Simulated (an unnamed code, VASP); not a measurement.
# TaSe2: VASP beside the unnamed code

```
Se Ta
1.0
     3.47118    0.00000    0.00000
    -1.73559    3.00613    0.00000
     0.00000    0.00000   26.70419
Se Ta
2 1
Direct
  0.33333 0.66667 0.43724
  0.33333 0.66667 0.56276
  0.66667 0.33333 0.50000
```

Alike in both runs: task single point; functional PBE; k mesh 6 × 6 × 1; occupations gaussian, width 0.05 eV; no spin polarisation.

|  | VASP | unnamed code |
| --- | --- | --- |
| version | VASP 6.6.1 | unnamed code |
| potentials or method | VASP PAW PBE potentials, release 64 (Se, Ta_pv), cutoff 400 eV | plane-wave PAW, scalar-relativistic |
| valence electrons in the cell | 23 | 45 |

|  | VASP | unnamed code | unnamed code less VASP |
| --- | --- | --- | --- |
| rms of the force components (eV/Å) | 0.021 | 0.006 | -0.0149 |

VASP's potentials hold 23 valence electrons a cell and the unnamed code's 45, so a difference there can come from the potentials and not from the codes. The unnamed code's warnings: slab cell height set.

Neither program's run includes spin-orbit coupling.

Cost of the runs:

- unnamed code: 4.8 s of wall time on 8 threads of an Intel Xeon at 2.7 GHz, started by `dft run input.yaml --threads 8 --pin off --max-ram 14336MiB --backend cpu --events-out ev --progress --plain --runs-dir out`.

Each time is that of a single run on a host shared with other jobs, which can slow it. A time includes anything else that the run computed. The unnamed code was a development build. These times show the scale of the cost.
